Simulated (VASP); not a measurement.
# MoS2 (w_v.pb) in VASP: single point with PBEsol+D4

Aim: the single point of MoS2 (w_v.pb) with PBEsol+D4.

All numbers are computed with VASP 6.6.1; they aren't measurements. Logs are shortened: lines on timing, memory, paths and dates and some standing lists are left out, and cuts for length are marked.

### Step 1. The cell of the first run

The cell holds a slab with vacuum, 9 atoms: a = 5.413 Å, b = 5.413 Å, c = 32.664 Å, α = 90.00°, β = 90.00°, γ = 120.00°.

### Step 2. Single point, PBEsol+D4

File INCAR:

```
PREC     = Accurate       # precision mode
ENCUT    = 400            # plane-wave cutoff, eV
EDIFF    = 1E-6           # SCF threshold, eV
ISMEAR   = 0              # smearing method
SIGMA    = 0.04           # smearing width, eV
LREAL    = False          # projectors in reciprocal space
LASPH    = True           # aspherical terms in the spheres
NELM     = 120            # most SCF steps
ALGO     = Normal         # electronic algorithm
ISIF     = 2              # what is computed and relaxed
LWAVE    = False          # write WAVECAR
LCHARG   = True           # write CHGCAR
LDIPOL   = True         
IDIPOL   = 3            
DIPOL    = 0.5 0.5 0.616
GGA      = PS             # functional
IVDW     = 13             # dispersion correction
LELF     = True           # ELF
LVHAR    = True         
LVACPOTAV= True         
NBANDS   = 49             # bands
GGA_COMPAT= False        
NELMDL   = -8
```

File KPOINTS:

```
Automatic mesh
0
Gamma
  9 9 1
```

File POSCAR:

```
MoS2
1.0
    0.0000000285      5.4129551649      0.0000000000
   -4.6877566966     -2.7064775578      0.0000000000
    0.0000000000      0.0000000000     32.6639266075
S Mo
6 3
Direct
    0.8333333333      0.1666666667      0.5676223245
    0.5000000000      0.5000000000      0.5676193655
    0.1666666667      0.8333333333      0.5680827362
    0.8333333333      0.1666666667      0.6637746862
    0.5000000000      0.5000000000      0.6637720184
    0.1666666667      0.8333333333      0.6637775702
    0.1666676629      0.4998883586      0.6159300110
    0.8332206958      0.8333323371      0.6159300110
    0.5001116414      0.1667793042      0.6159300110
```

Potentials or basis: VASP PAW PBE potentials, release 64 (S, Mo_sv).

Run with:

```console
> cat potpaw_PBE.64/S/POTCAR potpaw_PBE.64/Mo_sv/POTCAR > POTCAR
> mpirun -np 1 vasp_std > vasp.out
```

OUTCAR:

```text
PREC = Accurate
   ENCUT = 400
   EDIFF = 1E-6
   ISMEAR = 0
   LREAL = False
   LASPH = True
   NELM = 120
   ISIF = 2
   GGA = PS
   IVDW = 13
   NELMDL = -8

 ion  position               nearest neighbor table
   1  0.833  0.167  0.568-   9 2.40   7 2.40   8 2.40
   2  0.500  0.500  0.568-   7 2.40   8 2.40   9 2.40
   3  0.167  0.833  0.568-   9 2.39   8 2.39   7 2.39
   4  0.833  0.167  0.664-   9 2.39   7 2.39   8 2.39
   5  0.500  0.500  0.664-   7 2.39   8 2.39   9 2.39
   6  0.167  0.833  0.664-   9 2.39   8 2.39   7 2.39
   7  0.167  0.500  0.616-   5 2.39   4 2.39   3 2.39   6 2.39   1 2.40   2 2.40   8 3.12   9 3.12
                             9 3.12   8 3.12   9 3.13   8 3.13
   8  0.833  0.833  0.616-   5 2.39   4 2.39   3 2.39   6 2.39   1 2.40   2 2.40   7 3.12   9 3.12
                             7 3.12   9 3.12   9 3.13   7 3.13
   9  0.500  0.167  0.616-   5 2.39   4 2.39   3 2.39   6 2.39   1 2.40   2 2.40   8 3.12   7 3.12
                             7 3.12   8 3.12   8 3.13   7 3.13

  LATTYP: Found a hexagonal cell.
 ALAT       =     5.4129551649
 C/A-ratio  =     6.0343981453

  Lattice vectors:

 A1 = (   0.0000000285,   5.4129551649,   0.0000000000)
 A2 = (  -4.6877566966,  -2.7064775578,   0.0000000000)
 A3 = (   0.0000000000,   0.0000000000,  32.6639266075)

Analysis of symmetry for initial positions (statically):
=====================================================================
 Subroutine PRICEL returns:
 Original cell was already a primitive cell.

 Routine SETGRP: Setting up the symmetry group for a
 hexagonal supercell.

 Subroutine GETGRP returns: Found  6 space group operations
 (whereof  1 operations were pure point group operations)
 out of a pool of 24 trial point group operations.

The static configuration has the point symmetry C_1 .
 The point group associated with its full space group is C_3v.

Analysis of symmetry for dynamics (positions and initial velocities):
=====================================================================
 Subroutine PRICEL returns:
 Original cell was already a primitive cell.

 Routine SETGRP: Setting up the symmetry group for a
 hexagonal supercell.

 Subroutine GETGRP returns: Found  6 space group operations
 (whereof  1 operations were pure point group operations)
 out of a pool of 24 trial point group operations.

The dynamic configuration has the point symmetry C_1 .
 The point group associated with its full space group is C_3v.

 Subroutine INISYM returns: Found  6 space group operations
 (whereof  1 operations are pure point group operations),
 and found     1 'primitive' translations

----------------------------------------------------------------------------------------

                                     Primitive cell

  volume of cell :     828.8346

  direct lattice vectors                    reciprocal lattice vectors
     0.000000029  5.412955165  0.000000000    -0.106660825  0.184741970  0.000000000
    -4.687756697 -2.706477558  0.000000000    -0.213321652  0.000000001  0.000000000
     0.000000000  0.000000000 32.663926608     0.000000000  0.000000000  0.030614813

  length of vectors
     5.412955165  5.412955165 32.663926608     0.213321652  0.213321652  0.030614813

  position of ions in fractional coordinates (direct lattice)
     0.833333333  0.166666667  0.567622325
     0.500000000  0.500000000  0.567619366
     0.166666667  0.833333333  0.568082736
     0.833333333  0.166666667  0.663774686
     0.500000000  0.500000000  0.663772018
     0.166666667  0.833333333  0.663777570
     0.166667663  0.499888359  0.615930011
     0.833220696  0.833332337  0.615930011
     0.500111641  0.166779304  0.615930011

  ion indices of the primitive-cell ions
   primitive index   ion index
                 1           1
                 2           2
                 3           3
                 4           4
                 5           5
                 6           6
                 7           7
                 8           8
                 9           9

----------------------------------------------------------------------------------------

 KPOINTS: Automatic mesh

Automatic generation of k-mesh.
 Grid dimensions read from file:
 generate k-points for:    9    9    1

 Generating k-lattice:

  Cartesian coordinates                     Fractional coordinates (reciprocal lattice)
    -0.011851203  0.020526886  0.000000000     0.111111111  0.000000000  0.000000000
    -0.023702406  0.000000000  0.000000000     0.000000000  0.111111111  0.000000000
     0.000000000  0.000000000  0.030614813     0.000000000  0.000000000  1.000000000

  Length of vectors
     0.023702406  0.023702406  0.030614813

  Shift w.r.t. Gamma in fractional coordinates (k-lattice)
     0.000000000  0.000000000  0.000000000

 Subroutine IBZKPT returns following result:
 ===========================================

 Found     12 irreducible k-points:

 Following reciprocal coordinates:
            Coordinates               Weight
  0.000000  0.000000  0.000000      1.000000
  0.111111  0.000000  0.000000      6.000000
  0.222222 -0.000000  0.000000      6.000000
  0.333333  0.000000  0.000000      6.000000
  0.444444 -0.000000  0.000000      6.000000
  0.111111  0.111111  0.000000      6.000000
  0.222222  0.111111  0.000000     12.000000
  0.333333  0.111111  0.000000     12.000000
  0.444444  0.111111  0.000000      6.000000
  0.222222  0.222222  0.000000      6.000000
  0.333333  0.222222  0.000000     12.000000
  0.333333  0.333333  0.000000      2.000000
   k-points           NKPTS =     12   k-points in BZ     NKDIM =     12   number of bands    NBANDS=     49
   number of dos      NEDOS =    301   number of ions     NIONS =      9
   total plane-waves  NPLWV = 279936
   dimension x,y,z NGX =    36 NGY =   36 NGZ =  216
   dimension x,y,z NGXF=    72 NGYF=   72 NGZF=  432
   ions per type =               6   3
   NGX,Y,Z   is equivalent  to a cutoff of  11.06, 11.06, 10.99 a.u.
   NGXF,Y,Z  is equivalent  to a cutoff of  22.11, 22.11, 21.99 a.u.
 SYSTEM =  unknown system
   PREC   = accura    normal or accurate (medium, high low for compatibility)
   ISTART =      0    job   : 0-new  1-cont  2-samecut
   ICHARG =      2    charge: 1-file 2-atom 10-const
   ISPIN  =      1    spin polarized calculation?
   LNONCOLLINEAR =      F non collinear calculations
   LSORBIT =      F    spin-orbit coupling
   LASPH  =      T    aspherical Exc in radial PAW
   ENCUT  =  400.0 eV  29.40 Ry    5.42 a.u.   8.83  8.83 53.27*2*pi/ulx,y,z
   NELM   =    120;   NELMIN=  2; NELMDL= -8     # of ELM steps
   EDIFF  = 0.1E-05   stopping-criterion for ELM
   LREAL  =      F    real-space projection
   EDIFFG = 0.1E-04   stopping-criterion for IOM
   NSW    =      0    number of steps for IOM
   IBRION =     -1    ionic relax: 0-MD 1-quasi-New 2-CG
   NFREE  =      0    steps in history (QN), initial steepest desc. (CG)
   ISIF   =      2    stress and relaxation
   ISYM   =      2    0-nonsym 1-usesym 2-fastsym
   POTIM  = 0.5000    time-step for ionic-motion
   TEBEG  =    0.0;   TEEND  =   0.0 temperature during run
   PSTRESS=    0.0 pullay stress
   NELECT =      78.0000    total number of electrons
   NUPDOWN=      -1.0000    fix difference up-down
   EMIN   =  10.00;   EMAX   =-10.00  energy-range for DOS
   EFERMI =   0.00;   METHOD = LEGACY
   ISMEAR =     0;   SIGMA  =   0.04  broadening in eV -4-tet -1-fermi 0-gaus
   EFERMI_NEDOS =   21; number of points for ismear=-14 and -15
   IALGO  =     38    algorithm
   IMIX   =      4    mixing-type and parameters
     AMIX     =   0.40;   BMIX     =  1.00
     AMIX_MAG =   1.60;   BMIX_MAG =  1.00
  volume/ion in A,a.u.               =      92.09       621.47
  Fermi-wavevector in a.u.,A,eV,Ry     =   0.744647  1.407179  7.544418  0.554499
  Thomas-Fermi vector in A             =   1.840048
   LORBIT       =      0    0 simple, 1 ext, 2 COOP (PROOUT), +10 PAW based schemes
   GGA     = PS    functional components
   LHFCALC =     F    Hartree Fock is set to
   AEXX    =    0.0000 exact exchange contribution
   IVDW    =    13    specifies the selected vdW correction
   LEPSILON=     F    determine dielectric tensor
   LRPA    =     F    only Hartree local field effects (RPA)
 non-spin polarized calculation
 Gauss-broadening in eV      SIGMA  =   0.04
  energy-cutoff  :      400.00
  volume of cell :      828.83
 maximum number of plane-waves:     15123
 NGX is ok and might be reduce to    36
   NGX = 17   NGY = 17   NGZ =107

 dipolmoment           0.000000      0.000000     -0.000159 electrons x Angstroem

 number of electron      78.0000007 magnetization

 dipolmoment           0.000000      0.000000      0.001112 electrons x Angstroem

 Free energy of the ion-electron system (eV)
  ---------------------------------------------------
  ext. energy  EPLUGINS =         0.00000000
  ---------------------------------------------------
  free energy    TOTEN  =       -70.25809029 eV

  energy without entropy =      -70.25809029  energy(sigma->0) =      -70.25809029

 E-fermi :  -3.1930     XC(G=0):  -2.4117

 val. band max:       -3.4546620503   @ k =   0.0000   0.0000   0.0000
 cond. band min:      -1.5756603010   @ k =   0.0000   0.0000   0.0000
 fundamental gap:      1.8790017493
 Fermi energy:        -3.1929581410

 k-point     1 :       0.0000    0.0000    0.0000
  band No.  band energies     occupation
      1     -64.1473      2.00000
      2     -64.0928      2.00000
      3     -64.0928      2.00000
      4     -38.4288      2.00000
      5     -38.4251      2.00000
      6     -38.3764      2.00000
[... 41 lines left out ...]
     48       0.2608      0.00000
     49       0.2863      0.00000
[... 570 lines left out ...]
     48       0.0733      0.00000
     49       0.8179      0.00000

------------------------ aborting loop because EDIFF is reached ----------------------------------------

 vacuum level on the upper side and lower side of the slab       (xc-potential included)        -0.122        -0.123

  DFT-D4 for vdW energy calculation

  Edisp (eV):   -1.53966

  FORCE on cell =-STRESS in cart. coord.  units (eV):
  Direction    XX          YY          ZZ          XY          YZ          ZX
  --------------------------------------------------------------------------------------
  -------------------------------------------------------------------------------------
  Total      -0.68001    -0.68001    -1.51181    -0.00000    -0.00000     0.00000
  in kB      -1.31450    -1.31450    -2.92241    -0.00000    -0.00000     0.00000
  external pressure =       -1.85 kB  Pullay stress =        0.00 kB

 VOLUME and BASIS-vectors are now :
 -----------------------------------------------------------------------------
  energy-cutoff  :      400.00
  volume of cell :      828.83
      direct lattice vectors                 reciprocal lattice vectors
     0.000000029  5.412955165  0.000000000    -0.106660825  0.184741970  0.000000000
    -4.687756697 -2.706477558  0.000000000    -0.213321652  0.000000001  0.000000000
     0.000000000  0.000000000 32.663926608     0.000000000  0.000000000  0.030614813

 POSITION                                       TOTAL-FORCE (eV/Angst)
 -----------------------------------------------------------------------------------
     -0.78129      4.05972     18.54077         0.000000      0.000000      0.269295
     -2.34388      1.35324     18.54068        -0.000000     -0.000000      0.269295
     -3.90646     -1.35324     18.55581         0.000000      0.000000      0.073535
     -0.78129      4.05972     21.68149         0.000000      0.000000     -0.047385
     -2.34388      1.35324     21.68140         0.000000      0.000000     -0.047385
     -3.90646     -1.35324     21.68158        -0.000000      0.000000     -0.039647
     -2.34335     -0.45077     20.11869         0.032751      0.018909     -0.159235
     -3.90646      2.25479     20.11869        -0.000000     -0.037817     -0.159235
     -0.78182      2.25570     20.11869        -0.032751      0.018909     -0.159235
 -----------------------------------------------------------------------------------
    total drift:                                0.038751      0.000002     -0.000474

  FREE ENERGIE OF THE ION-ELECTRON SYSTEM (eV)
  ---------------------------------------------------
  free  energy   TOTEN  =       -71.7977488423 eV

  energy  without entropy=      -71.7977488423  energy(sigma->0) =      -71.79774884

 vacuum level on the upper side and lower side of the slab         2.458         2.450
```

Wall time 11 min (1 thread of Intel Xeon Platinum 8488C (Sapphire Rapids), shared host); peak memory 0.73 GiB.

What came out:

```yaml
Free_energy: -71.7977 eV
Largest_force: 0.269 eV/Å
Band_gap_on_the_k_mesh: 1.88 eV
Dispersion_energy_per_atom: -0.171 eV
Ionisation_potential_of_the_upper_face: 5.91 eV
```

Forces on the atoms (eV/Å):
```
S    0.000  0.000  0.269
S    0.000  0.000  0.269
S    0.000  0.000  0.074
S    0.000  0.000 -0.047
S    0.000  0.000 -0.047
S    0.000  0.000 -0.040
Mo   0.033  0.019 -0.159
Mo   0.000 -0.038 -0.159
Mo  -0.033  0.019 -0.159
```

Caveat: the PAW data sets were made with another functional, which shifts forces and pressure a little.
